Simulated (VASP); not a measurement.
# GaSb in VASP: notebook

Runs on GaSb. Level: PBE+D3(BJ). Tasks: single point.

Everything below comes from runs of VASP 6.6.1. Logs are shortened: lines on timing, memory, paths and dates and some standing lists are left out, and cuts for length are marked.

### Step 1. The cell of the first run

The cell holds a slab with vacuum, 4 atoms: a = 4.349 Å, b = 4.349 Å, c = 18.910 Å, α = 90.00°, β = 90.00°, γ = 120.00°.

### Step 2. Single point, PBE+D3(BJ) (layers slid over each other)

Contents of INCAR:

```
SYSTEM = GaSb
ALGO     = Normal         ! electronic algorithm
DIPOL    = 0.5 0.5 0.390
EDIFF    = 1E-6           ! SCF threshold, eV
ENCUT    = 400            ! plane-wave cutoff, eV
GGA      = PE             ! functional
GGA_COMPAT= .FALSE.      
IDIPOL   = 3            
ISIF     = 2              ! what is computed and relaxed
ISMEAR   = 0              ! smearing method
IVDW     = 12             ! dispersion correction
LASPH    = .TRUE.         ! aspherical terms in the spheres
LCHARG   = .TRUE.         ! write CHGCAR
LDIPOL   = .TRUE.       
LELF     = .TRUE.         ! ELF
LREAL    = .FALSE.        ! projectors in reciprocal space
LVACPOTAV= .TRUE.       
LVHAR    = .TRUE.       
LWAVE    = .FALSE.        ! write WAVECAR
NBANDS   = 26             ! bands
NELM     = 120            ! most SCF steps
NELMDL   = -8           
PREC     = Accurate       ! precision mode
SIGMA    = 0.05           ! smearing width, eV
```

Contents of KPOINTS:

```
k-points
0
G
  6 6 1
  0 0 0
```

Contents of POSCAR:

```
GaSb
1.0
    4.3491655765      0.0000000000      0.0000000000
   -2.1745827882      3.7664878745      0.0000000000
    0.0000000000      0.0000000000     18.9102903910
Ga Sb
2 2
Direct
    0.3333333333      0.6666666667      0.2752546411
    0.7777777778      0.5555555556      0.5425770932
    0.6666666667      0.3333333333      0.2379656741
    0.4444444444      0.8888888889      0.5052881261
```

Potentials or basis: VASP PAW PBE potentials, release 64 (Ga_d, Sb).

On the command line:

```sh
> cat potpaw_PBE.64/Ga_d/POTCAR potpaw_PBE.64/Sb/POTCAR > POTCAR
> mpirun -np 1 vasp_std > vasp.out
```

OUTCAR:

```text
SYSTEM = GaSb
   EDIFF = 1E-6
   ENCUT = 400
   GGA = PE
   ISIF = 2
   ISMEAR = 0
   IVDW = 12
   LASPH = .TRUE.
   LREAL = .FALSE.
   NELM = 120
   NELMDL = -8
   PREC = Accurate
 IVDW          = 12

 ion  position               nearest neighbor table
   1  0.333  0.667  0.275-   3 2.61   3 2.61   3 2.61
   2  0.778  0.556  0.543-   4 2.61   4 2.61   4 2.61
   3  0.667  0.333  0.238-   1 2.61   1 2.61   1 2.61
   4  0.444  0.889  0.505-   2 2.61   2 2.61   2 2.61

  LATTYP: Found a hexagonal cell.
 ALAT       =     4.3491655765
 C/A-ratio  =     4.3480272384

  Lattice vectors:

 A1 = (   4.3491655765,   0.0000000000,   0.0000000000)
 A2 = (  -2.1745827882,   3.7664878745,   0.0000000000)
 A3 = (   0.0000000000,   0.0000000000,  18.9102903910)

Analysis of symmetry for initial positions (statically):
=====================================================================
 Subroutine PRICEL returns:
 Original cell was already a primitive cell.

 Routine SETGRP: Setting up the symmetry group for a
 hexagonal supercell.

 Subroutine GETGRP returns: Found  2 space group operations
 (whereof  2 operations were pure point group operations)
 out of a pool of 24 trial point group operations.

The static configuration has the point symmetry C_1h.

Analysis of symmetry for dynamics (positions and initial velocities):
=====================================================================
 Subroutine PRICEL returns:
 Original cell was already a primitive cell.

 Routine SETGRP: Setting up the symmetry group for a
 hexagonal supercell.

 Subroutine GETGRP returns: Found  2 space group operations
 (whereof  2 operations were pure point group operations)
 out of a pool of 24 trial point group operations.

The dynamic configuration has the point symmetry C_1h.

 Subroutine INISYM returns: Found  2 space group operations
 (whereof  2 operations are pure point group operations),
 and found     1 'primitive' translations

----------------------------------------------------------------------------------------

                                     Primitive cell

  volume of cell :     309.7710

  direct lattice vectors                    reciprocal lattice vectors
     4.349165576  0.000000000  0.000000000     0.229929163  0.132749664  0.000000000
    -2.174582788  3.766487875  0.000000000     0.000000000  0.265499328  0.000000000
     0.000000000  0.000000000 18.910290391     0.000000000  0.000000000  0.052881261

  length of vectors
     4.349165576  4.349165576 18.910290391     0.265499328  0.265499328  0.052881261
[... 77 lines left out ...]
   IBRION =     -1    ionic relax: 0-MD 1-quasi-New 2-CG
   NFREE  =      0    steps in history (QN), initial steepest desc. (CG)
   ISIF   =      2    stress and relaxation
   ISYM   =      2    0-nonsym 1-usesym 2-fastsym
   POTIM  = 0.5000    time-step for ionic-motion
   TEBEG  =    0.0;   TEEND  =   0.0 temperature during run
   PSTRESS=    0.0 pullay stress
   NELECT =      36.0000    total number of electrons
   NUPDOWN=      -1.0000    fix difference up-down
   EMIN   =  10.00;   EMAX   =-10.00  energy-range for DOS
   EFERMI =   0.00;   METHOD = LEGACY
   ISMEAR =     0;   SIGMA  =   0.05  broadening in eV -4-tet -1-fermi 0-gaus
   EFERMI_NEDOS =   21; number of points for ismear=-14 and -15
   IALGO  =     38    algorithm
   IMIX   =      4    mixing-type and parameters
     AMIX     =   0.40;   BMIX     =  1.00
     AMIX_MAG =   1.60;   BMIX_MAG =  1.00
  volume/ion in A,a.u.               =      77.44       522.61
  Fermi-wavevector in a.u.,A,eV,Ry     =   0.798906  1.509713  8.683919  0.638250
  Thomas-Fermi vector in A             =   1.905907
   LORBIT       =      0    0 simple, 1 ext, 2 COOP (PROOUT), +10 PAW based schemes
   GGA     = PE    functional components
   LHFCALC =     F    Hartree Fock is set to
   AEXX    =    0.0000 exact exchange contribution
   IVDW    =    12    specifies the selected vdW correction
   LEPSILON=     F    determine dielectric tensor
   LRPA    =     F    only Hartree local field effects (RPA)
 non-spin polarized calculation
 Gauss-broadening in eV      SIGMA  =   0.05
  energy-cutoff  :      400.00
  volume of cell :      309.77
 maximum number of plane-waves:      5661
   NGX = 15   NGY = 15   NGZ = 61

 number of electron      35.9999992 magnetization

 dipolmoment           0.000000      0.000000     -0.102250 electrons x Angstroem

 Free energy of the ion-electron system (eV)
  ---------------------------------------------------
  ext. energy  EPLUGINS =         0.00000000
  ---------------------------------------------------
  free energy    TOTEN  =       -13.18822791 eV

  energy without entropy =      -13.18822774  energy(sigma->0) =      -13.18822783

 E-fermi :  -1.0452     XC(G=0):  -4.3039

 val. band max:       -1.2016171221   @ k =   0.0000   0.0000   0.0000
 cond. band min:      -0.8940457258   @ k =   0.0000   0.0000   0.0000
 fundamental gap:      0.3075713964
 Fermi energy:        -1.0452135961

 k-point     1 :       0.0000    0.0000    0.0000
  band No.  band energies     occupation
      1     -16.4055      2.00000
      2     -16.3506      2.00000
      3     -16.3504      2.00000
      4     -16.2861      2.00000
      5     -16.2857      2.00000
      6     -15.7836      2.00000
[... 366 lines left out ...]
     25       4.7018      0.00000
     26       4.8489      0.00000

------------------------ aborting loop because EDIFF is reached ----------------------------------------

 Edisp (eV)   -0.70502

 E8    (eV) :    -0.3371

  FORCE on cell =-STRESS in cart. coord.  units (eV):
  Direction    XX          YY          ZZ          XY          YZ          ZX
  --------------------------------------------------------------------------------------
  -------------------------------------------------------------------------------------
  Total      -0.16208    -0.10568    -0.71195    -0.00000    -0.05172    -0.00000
  in kB      -0.83828    -0.54658    -3.68228    -0.00000    -0.26751    -0.00000
  external pressure =       -1.69 kB  Pullay stress =        0.00 kB

 VOLUME and BASIS-vectors are now :
 -----------------------------------------------------------------------------
  energy-cutoff  :      400.00
  volume of cell :      309.77
      direct lattice vectors                 reciprocal lattice vectors
     4.349165576  0.000000000  0.000000000     0.229929163  0.132749664  0.000000000
    -2.174582788  3.766487875  0.000000000     0.000000000  0.265499328  0.000000000
     0.000000000  0.000000000 18.910290391     0.000000000  0.000000000  0.052881261

 POSITION                                       TOTAL-FORCE (eV/Angst)
 -----------------------------------------------------------------------------------
     -0.00000      2.51099      5.20515         0.000000      0.005350      0.122388
      2.17458      2.09249     10.26029         0.000000      0.005429     -0.004281
      2.17458      1.25550      4.50000         0.000000      0.006569      0.010509
     -0.00000      3.34799      9.55515        -0.000000     -0.017348     -0.128617
 -----------------------------------------------------------------------------------
    total drift:                               -0.000001     -0.000117     -0.002463

  FREE ENERGIE OF THE ION-ELECTRON SYSTEM (eV)
  ---------------------------------------------------
  free  energy   TOTEN  =       -13.8932526476 eV

  energy  without entropy=      -13.8932524768  energy(sigma->0) =      -13.89325256

 vacuum level on the upper side and lower side of the slab         2.814         3.944
```

Run time: 3.4 min. Hardware: 1 thread of Intel Xeon 8481C, shared host; peak memory 0.32 GiB.

Results:

* Free energy: -13.8933 eV
* Largest force: 0.130 eV/Å
* Band gap on the k mesh: 0.31 eV
* Dispersion energy per atom: -0.176 eV

Forces on the atoms (eV/Å):
```
Ga   0.000  0.005  0.122
Ga   0.000  0.005 -0.004
Sb   0.000  0.007  0.011
Sb   0.000 -0.017 -0.129
```

Caveat: the cell differs from its parent crystal (layers slid over each other); semilocal functionals underestimate gaps, and a narrow one can read as zero; spin-orbit coupling is left out, which moves the levels of the heavy elements.

### Step 3. Single point, PBE+D3(BJ) (layers slid over each other)

Contents of INCAR:

```
PREC = Accurate
ENCUT = 400
EDIFF = 1E-6
ISMEAR = 0
SIGMA = 0.05
LREAL = False
LASPH = True
NELM = 120
ALGO = Normal
ISIF = 2
LWAVE = False
LCHARG = False
LDIPOL = True
IDIPOL = 3
DIPOL = 0.5 0.5 0.390
GGA = PE
IVDW = 12
NBANDS = 26
GGA_COMPAT = False
NELMDL = -8
```

Contents of KPOINTS:

```
Automatic mesh
0
Gamma
  6 6 1
```

Contents of POSCAR:

```
GaSb
1.0
    4.3491655765      0.0000000000      0.0000000000
   -2.1745827882      3.7664878745      0.0000000000
    0.0000000000      0.0000000000     18.9102903910
Ga Sb
2 2
Direct
    0.3333333333      0.6666666667      0.2752546411
    1.5555555556      0.7777777778      0.5425770932
    0.6666666667      0.3333333333      0.2379656741
    1.2222222222      1.1111111111      0.5052881261
```

Potentials or basis: VASP PAW PBE potentials, release 64 (Ga_d, Sb).

On the command line:

```sh
> cat potpaw_PBE.64/Ga_d/POTCAR potpaw_PBE.64/Sb/POTCAR > POTCAR
> mpirun -np 1 vasp_std > vasp.out
```

Run time: 2.5 min. Hardware: 1 thread of Intel Xeon (Emerald Rapids), shared host; peak memory 0.32 GiB.

Results (log left out):

```
Free energy                : -13.8880 eV
Largest force              : 0.127 eV/Å
Band gap on the k mesh     : 0.43 eV
Dispersion energy per atom : -0.176 eV
```

Forces in eV/Å, atoms in the order of the input:
```
Ga  -0.005 -0.003  0.103
Ga   0.006  0.004  0.002
Sb   0.012  0.007  0.022
Sb  -0.013 -0.007 -0.126
```

Levels at points of the mesh, in eV from the valence-band top:
| k point | band 15 | band 16 | band 17 | band 18 | band 19 | band 20 | band 21 | band 22 |
| --- | --- | --- | --- | --- | --- | --- | --- | --- |
| (0.00, 0.00, 0.00) | -0.48 | -0.48 | 0.00 | 0.00 | 0.43 | 0.92 | 2.36 | 3.53 |
| (0.50, 0.00, 0.00) | -1.82 | -1.34 | -1.12 | -0.55 | 0.75 | 1.30 | 1.84 | 2.35 |
| (0.00, 0.50, 0.00) | -1.82 | -1.34 | -1.09 | -0.61 | 0.81 | 1.26 | 1.83 | 2.31 |

Caveat: the cell differs from its parent crystal (layers slid over each other); semilocal functionals underestimate gaps, and a narrow one can read as zero; spin-orbit coupling is left out, which moves the levels of the heavy elements.
